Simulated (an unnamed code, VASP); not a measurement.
# Two plane-wave programs on Ge

```
CELL_PARAMETERS angstrom
4.06599 0.00000 0.00000
-2.03299 3.52125 0.00000
0.00000 0.00000 13.33657
ATOMIC_POSITIONS crystal
Ge 0.00000 0.00000 0.40677
Ge 0.00000 0.00000 0.59323
Ge 0.00000 0.00000 0.90677
Ge 0.00000 0.00000 0.09323
Ge 0.33333 0.66667 0.34420
Ge 0.66667 0.33333 0.65580
Ge 0.66667 0.33333 0.84420
Ge 0.33333 0.66667 0.15580
```

Alike in both runs: functional PBE; k mesh 12 × 12 × 4; occupations gaussian, width 0.1 eV; no spin polarisation.

The unnamed code relaxed the structure, and its values are those at the end. VASP's run is a single point on that final structure, the one shown.

```csv
,VASP,unnamed code
version,VASP 6.6.1,unnamed code
potentials or method,"VASP PAW PBE potentials, release 64 (Ge_d)","scalar-relativistic, plane waves, PAW"
plane-wave cutoff (eV),520,420
valence electrons in the cell,112,112
```

|  | VASP | unnamed code | unnamed code less VASP |
| --- | --- | --- | --- |
| gap on the k mesh at the Fermi level (eV) | none | none | - |
| pressure (GPa) | -0.1 | 0.0 | +0.05 |

A gap of «none» marks a metal or a gap that the smearing closes.
